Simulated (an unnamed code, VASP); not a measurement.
**GaAs: VASP beside the unnamed code**

```
Ga As
1.0
     0.00000    2.82500    2.82500
     2.82500    0.00000    2.82500
     2.82500    2.82500    0.00000
Ga As
1 1
Direct
  0.00999 0.99500 0.00749
  0.26001 0.24500 0.25751
```

Alike in both runs: functional PBE; k mesh 4 × 4 × 4; occupations fermi-dirac, width 0.02 eV; non-collinear spin, spin-orbit coupling.

The unnamed code relaxed the structure, and its values are those at the end. VASP's run is a single point on that final structure, the one shown.

|  | VASP | unnamed code |
| --- | --- | --- |
| version | VASP 6.6.1 | unnamed-code development build |
| potentials or method | VASP PAW PBE potentials, release 64 (Ga_d, As), cutoff 500 eV | all-electron full-potential LAPW, scalar-relativistic |

```csv
,VASP,unnamed code,unnamed code less VASP
net moment per atom (μB),0.00,0.00,0.000
```

The unnamed code ran all-electron here, and VASP with PAW potentials.

The k mesh is coarse, so the values compare programs but aren't converged.
